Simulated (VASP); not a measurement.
# Ga26As27 (a cell with a defect) in VASP: single point with PBE

Aim: the single point of Ga26As27 (a cell with a defect) with PBE.

Everything below comes from runs of VASP 6.6.1. Logs are shortened: lines on timing, memory, paths and dates and some standing lists are left out, and cuts for length are marked.

## (1) The cell of the first run

The cell holds a defect, 53 atoms: a = 12.017 Å, b = 12.017 Å, c = 12.017 Å, α = 60.00°, β = 60.00°, γ = 60.00°.

## (2) Single point, PBE

The input, INCAR:

```
PREC = Accurate
ENCUT = 400
EDIFF = 1E-6
ISMEAR = -1
SIGMA = 0.01
LREAL = Auto
LASPH = T
NELM = 120
ALGO = Normal
ISIF = 2
LWAVE = F
LCHARG = F
GGA = PE
NBANDS = 268
NELECT = 476.0
GGA_COMPAT = F
```

The input, KPOINTS:

```
Automatic mesh
0
Gamma
  1 1 1
  0.25 0.25 0.25
```

The input, POSCAR:

```
Ga26As27
1.0
    0.0000000000      8.4974613100      8.4974613100
    8.4974613100      0.0000000000      8.4974613100
    8.4974613100      8.4974613100      0.0000000000
Ga As
26 27
Direct
   -0.0083094345     -0.0075055613     -0.0009444868
   -0.0048374974     -0.0038949185      0.3515137223
   -0.3243976079      0.3326957435      0.6615618560
   -0.0040602731      0.3321129048     -0.0009193802
   -0.0064231497      0.3330254554      0.3433151204
   -0.0082427361      0.3319907891      0.6594974972
   -0.0064044259      0.6766387331     -0.0005521487
   -0.0035986031      0.6694705019      0.3363580214
   -0.0049223303      0.6845291058      0.6629405103
    0.3312423665     -0.0031644393     -0.0009044280
    0.3316334112     -0.0053312527      0.3435638629
    0.3314984132     -0.0075329385      0.6594174360
    0.3315649811      0.3325670226     -0.0005873578
    0.3309421280      0.3318599905      0.3337278828
    0.3312485938      0.3321635385      0.6637347541
    0.3308885621      0.6668840828     -0.0012960677
    0.3314311447      0.6678633448      0.3347529333
    0.3317468235      0.6765645145      0.6614492024
    0.6754905784     -0.0055049961     -0.0000721118
    0.6686735538     -0.0027093022      0.3363806800
    0.6837020515     -0.0039428153      0.6630890845
    0.6659788192      0.3318481396     -0.0012564383
    0.6669822781      0.3323909913      0.3347050938
    0.6668886934      0.6678573417     -0.0007471387
    0.6670687794      0.6680838689      0.3349332126
    0.6686193894      0.6694146476      0.6641583335
    0.2471039944      0.2481889488      0.2506366811
    0.2457916087      0.2465347546      0.5837803145
    0.2476107166      0.2485036970      0.9154090941
    0.2487882941      0.5834542386      0.2503201725
    0.2480268197      0.5833381101      0.5850684377
    0.2471071317      0.5838065318      0.9149444567
    0.2480770975      0.9182171694      0.2502713138
    0.2237108058      0.9222038826      0.5891644414
    0.2457389564      0.9169214982      0.9134662529
    0.5825601411      0.2496928513      0.2503413181
    0.5824430708      0.2490312324      0.5850736572
    0.5828116587      0.2480635681      0.9150650621
    0.5830209539      0.5839951294      0.2508527630
    0.5826182480      0.5836339380      0.5851559037
    0.5825083601      0.5834551396      0.9165747551
    0.5824827253      0.9183324614      0.2506731541
    0.5838787723      0.9198281353      0.5867765967
    0.5823899538      0.9182072453      0.9159755906
    0.9173098874      0.2490081448      0.2502323336
    0.9211906630      0.2247538102      0.5888297925
    0.9160379101      0.2465380118      0.9135242563
    0.9173084590      0.5837876325      0.2502940992
    0.9190209020      0.5844425007      0.5867303555
    0.9172380220      0.5832871154      0.9158528386
    0.9190366771      0.9198664213      0.2514809216
    0.9321378922      0.9329825092      0.5999731510
    0.9210246749      0.9222542132      0.8915672845
```

Potentials or basis: VASP PAW PBE potentials, release 64 (Ga_d, As).

The run is started by

```
$ cat potpaw_PBE.64/Ga_d/POTCAR potpaw_PBE.64/As/POTCAR > POTCAR
$ mpirun -np 1 vasp_std > vasp.out
```

OUTCAR:

```text
PREC = Accurate
   ENCUT = 400
   EDIFF = 1E-6
   ISMEAR = -1
   LREAL = Auto
   LASPH = T
   NELM = 120
   ISIF = 2
   GGA = PE
   NELECT = 476.0

 ion  position               nearest neighbor table
   1  0.992  0.992  0.999-  53 2.45  51 2.49  47 2.49  35 2.49
   2  0.995  0.996  0.352-  52 2.47  51 2.48  45 2.49  33 2.49
   3  0.676  0.333  0.662-  46 2.43  40 2.46  37 2.49  38 2.49
   4  0.996  0.332  0.999-  47 2.46  45 2.47  50 2.47  29 2.47
   5  0.994  0.333  0.343-  46 2.43  48 2.46  45 2.49  27 2.49
   6  0.992  0.332  0.659-  46 2.45  49 2.49  47 2.49  28 2.49
[... 25 lines left out ...]
  32  0.247  0.584  0.915-  16 2.46  13 2.47  18 2.49   7 2.49
  33  0.248  0.918  0.250-  17 2.46  10 2.47  11 2.49   2 2.49
  34  0.224  0.922  0.589-  11 2.43  18 2.43  12 2.45
  35  0.246  0.917  0.913-  16 2.45  10 2.46  12 2.49   1 2.49
  36  0.583  0.250  0.250-  23 2.47  22 2.47  14 2.47  20 2.48
  37  0.582  0.249  0.585-  23 2.46  15 2.47   3 2.49  21 2.49
  38  0.583  0.248  0.915-  22 2.46  13 2.47   3 2.49  19 2.49
  39  0.583  0.584  0.251-  17 2.47  24 2.47  23 2.47  25 2.47
  40  0.583  0.584  0.585-  25 2.46  26 2.46  18 2.46   3 2.46
  41  0.583  0.583  0.917-  24 2.47  22 2.47  16 2.47  26 2.48
  42  0.582  0.918  0.251-  25 2.46  20 2.46  19 2.46  11 2.46
  43  0.584  0.920  0.587-  20 2.46  26 2.46  21 2.48  12 2.49
  44  0.582  0.918  0.916-  24 2.46  10 2.47  21 2.49  19 2.49
  45  0.917  0.249  0.250-  23 2.46   4 2.47   2 2.49   5 2.49
  46  0.921  0.225  0.589-   5 2.43   3 2.43   6 2.45
  47  0.916  0.247  0.914-  22 2.45   4 2.46   6 2.49   1 2.49
  48  0.917  0.584  0.250-  25 2.46   8 2.46   5 2.46   7 2.46
  49  0.919  0.584  0.587-   8 2.46  26 2.46   9 2.48   6 2.49
  50  0.917  0.583  0.916-  24 2.46   4 2.47   7 2.49   9 2.49
  51  0.919  0.920  0.251-  20 2.46   8 2.46   2 2.48   1 2.49
  52  0.932  0.933  0.600-  21 2.47   2 2.47   9 2.47
  53  0.921  0.922  0.892-  19 2.43   7 2.43   1 2.45

  LATTYP: Found a face centered cubic cell.
 ALAT       =    16.9949226200

  Lattice vectors:

 A1 = (   0.0000000000,   8.4974613100,   8.4974613100)
 A2 = (   8.4974613100,   0.0000000000,   8.4974613100)
 A3 = (   8.4974613100,   8.4974613100,   0.0000000000)

Analysis of symmetry for initial positions (statically):
=====================================================================
 Subroutine PRICEL returns:
 Original cell was already a primitive cell.

 Routine SETGRP: Setting up the symmetry group for a
 face centered cubic supercell.

 Subroutine GETGRP returns: Found  1 space group operations
 (whereof  1 operations were pure point group operations)
 out of a pool of 48 trial point group operations.

The static configuration has the point symmetry C_1 .

Analysis of symmetry for dynamics (positions and initial velocities):
=====================================================================
 Subroutine PRICEL returns:
 Original cell was already a primitive cell.

 Routine SETGRP: Setting up the symmetry group for a
 face centered cubic supercell.

 Subroutine GETGRP returns: Found  1 space group operations
 (whereof  1 operations were pure point group operations)
 out of a pool of 48 trial point group operations.

The dynamic configuration has the point symmetry C_1 .

 Subroutine INISYM returns: Found  1 space group operations
 (whereof  1 operations are pure point group operations),
 and found     1 'primitive' translations

----------------------------------------------------------------------------------------

                                     Primitive cell

  volume of cell :    1227.1498

  direct lattice vectors                    reciprocal lattice vectors
     0.000000000  8.497461310  8.497461310    -0.058841103  0.058841103  0.058841103
     8.497461310  0.000000000  8.497461310     0.058841103 -0.058841103  0.058841103
     8.497461310  8.497461310  0.000000000     0.058841103  0.058841103 -0.058841103

  length of vectors
    12.017225030 12.017225030 12.017225030     0.101915781  0.101915781  0.101915781

  position of ions in fractional coordinates (direct lattice)
     0.991690566  0.992494439  0.999055513
     0.995162503  0.996105081  0.351513722
     0.675602392  0.332695743  0.661561856
     0.995939727  0.332112905  0.999080620
     0.993576850  0.333025455  0.343315120
     0.991757264  0.331990789  0.659497497
[... 45 lines left out ...]
     0.932137892  0.932982509  0.599973151
     0.921024675  0.922254213  0.891567284

  ion indices of the primitive-cell ions
   primitive index   ion index
                 1           1
                 2           2
                 3           3
                 4           4
                 5           5
                 6           6
[... 45 lines left out ...]
                52          52
                53          53

----------------------------------------------------------------------------------------

 KPOINTS: Automatic mesh

Automatic generation of k-mesh.
 Grid dimensions read from file:
 generate k-points for:    1    1    1

 Generating k-lattice:

  Cartesian coordinates                     Fractional coordinates (reciprocal lattice)
    -0.058841103  0.058841103  0.058841103     1.000000000  0.000000000  0.000000000
     0.058841103 -0.058841103  0.058841103     0.000000000  1.000000000  0.000000000
     0.058841103  0.058841103 -0.058841103     0.000000000  0.000000000  1.000000000

  Length of vectors
     0.101915781  0.101915781  0.101915781

  Shift w.r.t. Gamma in fractional coordinates (k-lattice)
     0.250000000  0.250000000  0.250000000

 Subroutine IBZKPT returns following result:
 ===========================================

 Found      4 irreducible k-points:

 Following reciprocal coordinates:
            Coordinates               Weight
  0.250000  0.250000  0.250000      2.000000
  0.250000  0.000000  0.000000      2.000000
  0.000000  0.000000 -0.250000      2.000000
  0.000000  0.250000  0.000000      2.000000
   k-points           NKPTS =      4   k-points in BZ     NKDIM =      4   number of bands    NBANDS=    268
   number of dos      NEDOS =    301   number of ions     NIONS =     53
   total plane-waves  NPLWV = 512000
   dimension x,y,z NGX =    80 NGY =   80 NGZ =   80
   dimension x,y,z NGXF=   160 NGYF=  160 NGZF=  160
   ions per type =              26  27
   NGX,Y,Z   is equivalent  to a cutoff of  11.07, 11.07, 11.07 a.u.
   NGXF,Y,Z  is equivalent  to a cutoff of  22.13, 22.13, 22.13 a.u.
 SYSTEM =  unknown system
   PREC   = accura    normal or accurate (medium, high low for compatibility)
   ISTART =      0    job   : 0-new  1-cont  2-samecut
   ICHARG =      2    charge: 1-file 2-atom 10-const
   ISPIN  =      1    spin polarized calculation?
   LNONCOLLINEAR =      F non collinear calculations
   LSORBIT =      F    spin-orbit coupling
   LASPH  =      T    aspherical Exc in radial PAW
   ENCUT  =  400.0 eV  29.40 Ry    5.42 a.u.  19.60 19.60 19.60*2*pi/ulx,y,z
   NELM   =    120;   NELMIN=  2; NELMDL= -5     # of ELM steps
   EDIFF  = 0.1E-05   stopping-criterion for ELM
   LREAL  =      T    real-space projection
   EDIFFG = 0.1E-04   stopping-criterion for IOM
   NSW    =      0    number of steps for IOM
   IBRION =     -1    ionic relax: 0-MD 1-quasi-New 2-CG
   NFREE  =      0    steps in history (QN), initial steepest desc. (CG)
   ISIF   =      2    stress and relaxation
   ISYM   =      2    0-nonsym 1-usesym 2-fastsym
   POTIM  = 0.5000    time-step for ionic-motion
   TEBEG  =    0.0;   TEEND  =   0.0 temperature during run
   PSTRESS=    0.0 pullay stress
   NELECT =     476.0000    total number of electrons
   NUPDOWN=      -1.0000    fix difference up-down
   EMIN   =  10.00;   EMAX   =-10.00  energy-range for DOS
   EFERMI =   0.00;   METHOD = LEGACY
   ISMEAR =    -1;   SIGMA  =   0.01  broadening in eV -4-tet -1-fermi 0-gaus
   EFERMI_NEDOS =   21; number of points for ismear=-14 and -15
   IALGO  =     38    algorithm
   IMIX   =      4    mixing-type and parameters
     AMIX     =   0.40;   BMIX     =  1.00
     AMIX_MAG =   1.60;   BMIX_MAG =  1.00
  volume/ion in A,a.u.               =      23.15       156.25
  Fermi-wavevector in a.u.,A,eV,Ry     =   1.193927  2.256196 19.394600  1.425463
  Thomas-Fermi vector in A             =   2.329930
   LORBIT       =      0    0 simple, 1 ext, 2 COOP (PROOUT), +10 PAW based schemes
   GGA     = PE    functional components
   LHFCALC =     F    Hartree Fock is set to
   AEXX    =    0.0000 exact exchange contribution
   IVDW    =     0    specifies the selected vdW correction
   LEPSILON=     F    determine dielectric tensor
   LRPA    =     F    only Hartree local field effects (RPA)
 non-spin polarized calculation
  energy-cutoff  :      400.00
  volume of cell :     1227.15
 maximum number of plane-waves:     22304
 NGX is ok and might be reduce to    80
   NGX = 39   NGY = 39   NGZ = 39

 number of electron     475.9999940 magnetization

 Free energy of the ion-electron system (eV)
  ---------------------------------------------------
  ext. energy  EPLUGINS =         0.00000000
  ---------------------------------------------------
  free energy    TOTEN  =      -199.15534966 eV

  energy without entropy =     -199.15534966  energy(sigma->0) =     -199.15534966

 E-fermi :   4.2307     XC(G=0):  -9.5194

 val. band max:        3.9523593238   @ k =   0.0000   0.0000  -0.2500
 cond. band min:       4.7996883361   @ k =   0.0000   0.2500   0.0000
 fundamental gap:      0.8473290123
 Fermi energy:         4.2307286222

 k-point     1 :       0.2500    0.2500    0.2500
  band No.  band energies     occupation
      1     -11.2485      2.00000
      2     -11.2461      2.00000
      3     -11.2459      2.00000
      4     -11.2336      2.00000
      5     -11.2283      2.00000
      6     -11.2056      2.00000
[... 242 lines left out ...]
    249       5.6510      0.00000
    250       5.6946      0.00000

 k-point     2 :       0.2500    0.0000    0.0000
  band No.  band energies     occupation
      1     -11.2479      2.00000
      2     -11.2468      2.00000
      3     -11.2459      2.00000
      4     -11.2335      2.00000
      5     -11.2285      2.00000
      6     -11.2061      2.00000
[... 242 lines left out ...]
    249       5.6589      0.00000
    250       5.6872      0.00000

 k-point     3 :       0.0000    0.0000   -0.2500
  band No.  band energies     occupation
      1     -11.2478      2.00000
      2     -11.2467      2.00000
      3     -11.2460      2.00000
      4     -11.2335      2.00000
      5     -11.2285      2.00000
      6     -11.2062      2.00000
[... 242 lines left out ...]
    249       5.6588      0.00000
    250       5.6875      0.00000

 k-point     4 :       0.0000    0.2500    0.0000
  band No.  band energies     occupation
      1     -11.2478      2.00000
      2     -11.2467      2.00000
      3     -11.2461      2.00000
      4     -11.2335      2.00000
      5     -11.2285      2.00000
      6     -11.2061      2.00000
[... 242 lines left out ...]
    249       5.6588      0.00000
    250       5.6874      0.00000
 [bands above 250 left out]

------------------------ aborting loop because EDIFF is reached ----------------------------------------

  FORCE on cell =-STRESS in cart. coord.  units (eV):
  Direction    XX          YY          ZZ          XY          YZ          ZX
  --------------------------------------------------------------------------------------
  -------------------------------------------------------------------------------------
  Total       46.6555334     46.6585333     46.6267783     -0.8727363     -0.7992969     -0.8309902
  in kB       60.9138652     60.9177819     60.8763223     -1.1394521     -1.0435688     -1.0849479
  external PRESSURE =      60.9026564 kB  Pullay stress =       0.0000000 kB

 VOLUME and BASIS-vectors are now :
 -----------------------------------------------------------------------------
  energy-cutoff  :      400.00
  volume of cell :     1227.15
      direct lattice vectors                 reciprocal lattice vectors
     0.000000000  8.497461310  8.497461310    -0.058841103  0.058841103  0.058841103
     8.497461310  0.000000000  8.497461310     0.058841103 -0.058841103  0.058841103
     8.497461310  8.497461310  0.000000000     0.058841103  0.058841103 -0.058841103

 POSITION                                       TOTAL-FORCE (eV/Angst)
 -----------------------------------------------------------------------------------
     16.92312     16.91629     16.86054        -0.017551     -0.019254      0.000598
     11.45134     11.44333     16.92072         0.040957      0.041685     -0.023151
      8.44867     11.36250      8.56797         0.010765     -0.039246      0.017503
     11.31177     16.95261     11.28508         0.010497      0.005394      0.008096
      5.74718     11.36019     11.27275         0.008271     -0.033369      0.004761
      8.42513     14.03147     11.24850        -0.021279     -0.003571     -0.020185
[... 45 lines left out ...]
     13.02623     13.01905     15.84879        -0.250226     -0.249137     -0.251222
     15.41288     15.40243     15.66319         0.055491      0.056758      0.259307
 -----------------------------------------------------------------------------------
    total drift:                               -0.027293     -0.001730      0.024377

  FREE ENERGIE OF THE ION-ELECTRON SYSTEM (eV)
  ---------------------------------------------------
  free  energy   TOTEN  =      -199.1553496596 eV

  energy  without entropy=     -199.1553496596  energy(sigma->0) =     -199.15534966
```

Wall time 81 min (1 thread of AMD EPYC 7R13, shared host); peak memory 1.3 GiB.

What came out:

```
Free energy   : -199.1553 eV
Largest force : 0.433 eV/Å
```

Forces on the atoms (eV/Å):
```
Ga  -0.018 -0.019  0.001
Ga   0.041  0.042 -0.023
Ga   0.011 -0.039  0.018
Ga   0.010  0.005  0.008
Ga   0.008 -0.033  0.005
Ga  -0.021 -0.004 -0.020
Ga   0.015  0.009 -0.034
Ga   0.001 -0.003  0.001
Ga   0.041 -0.021  0.044
Ga   0.006  0.010  0.006
Ga  -0.035  0.013  0.009
Ga   0.004 -0.020 -0.019
Ga   0.023  0.024  0.025
Ga  -0.007 -0.007  0.004
Ga   0.005  0.008  0.011
Ga  -0.007  0.005 -0.008
Ga  -0.003  0.007  0.008
Ga  -0.033  0.008  0.016
Ga   0.008  0.008 -0.030
Ga   0.001 -0.001 -0.002
Ga  -0.020  0.037  0.044
Ga   0.003 -0.009 -0.009
Ga   0.011 -0.003  0.006
Ga   0.010  0.009 -0.003
Ga   0.007  0.005  0.006
Ga   0.003  0.001  0.001
As  -0.012 -0.013 -0.003
As   0.023  0.025 -0.007
As   0.018  0.014  0.004
As  -0.017 -0.006 -0.008
As  -0.001  0.024  0.005
As  -0.015 -0.004 -0.006
As  -0.004  0.005  0.023
As   0.247  0.055  0.042
As   0.021 -0.010  0.019
As  -0.008 -0.012 -0.007
As   0.020 -0.003  0.003
As   0.000 -0.010 -0.003
As  -0.014 -0.010 -0.009
As  -0.006  0.002 -0.049
As  -0.007 -0.006 -0.016
As   0.000 -0.044 -0.001
As  -0.048 -0.055 -0.052
As   0.028  0.006 -0.004
As   0.009 -0.001  0.031
As   0.054  0.257  0.052
As  -0.013  0.019  0.018
As  -0.045  0.001 -0.001
As  -0.052 -0.041 -0.053
As   0.010  0.026 -0.007
As  -0.059 -0.057 -0.041
As  -0.250 -0.249 -0.251
As   0.055  0.057  0.259
```

Caveat: the cell carries a net charge on a neutralising background, which shifts energy and pressure; the cell is charged against a uniform background, so pressure and absolute levels hang on convention.
